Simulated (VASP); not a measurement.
The system is CdSe.

```
Cd Se
1.0
     4.30000    0.00000    0.00000
    -2.15000    3.72391    0.00000
     0.00000    0.00000    7.02000
Cd Se
2 2
Direct
  0.33333 0.66667 0.00000
  0.66667 0.33333 0.50000
  0.33333 0.66667 0.38500
  0.66667 0.33333 0.88500
```

| Item | Value |
| --- | --- |
| Program | VASP 6.6.1 |
| Task | relaxation of cell and atoms |
| Functional | PBE |
| Potentials or basis | VASP PAW PBE potentials, release 64 (Cd, Se) |
| Cutoff | 500 eV |
| k mesh | 4 × 4 × 3 |
| Occupations | gaussian, width 0.01 eV |
| Spin | no spin polarisation |

At the start: pressure 3.5 GPa; volume 28.10 Å³/atom.

Q: How do energy, volume and symmetry change on relaxing?

A: Over 8 steps the energy falls by 23.8 meV/atom and the volume is 29.90 Å³/atom (+6.4 %); space group P6_3mc (No. 186, to 0.1 Å) before and after.

Step by step:
| step | energy change (eV) | largest force (eV/Å) | pressure (GPa) | volume (Å³) |
| --- | --- | --- | --- | --- |
| 1 | 0.0000 | 0.3058 | 3.45 | 112.41 |
| 2 | -0.0840 | 0.0456 | -0.97 | 122.53 |
| 3 | -0.0917 | 0.0943 | -0.09 | 120.06 |
| 4 | -0.0916 | 0.0911 | -0.15 | 120.22 |
| 5 | -0.0931 | 0.0528 | -0.06 | 119.99 |
| 6 | -0.0935 | 0.0137 | 0.02 | 119.77 |
| 7 | -0.0945 | 0.0125 | 0.04 | 119.72 |
| 8 | -0.0953 | 0.0091 | 0.09 | 119.61 |

Final structure:
```
Cd Se
1.0
     4.39537    0.00000    0.00000
    -2.19768    3.80650    0.00000
     0.00000    0.00000    7.14876
Cd Se
2 2
Direct
  0.33333 0.66667 0.00434
  0.66667 0.33333 0.50433
  0.33333 0.66667 0.38066
  0.66667 0.33333 0.88067
```

Caveat: the k points lie up to 0.41 Å⁻¹ apart in the final cell.

Cost: the PBE cell relaxation behind this (4 atoms in its input) took 4.3 min of wall time on one MPI rank of Intel Xeon 8259CL. The command was `mpirun -np 1 vasp_std > vasp.out`. The host was shared with other jobs, which can slow a run.
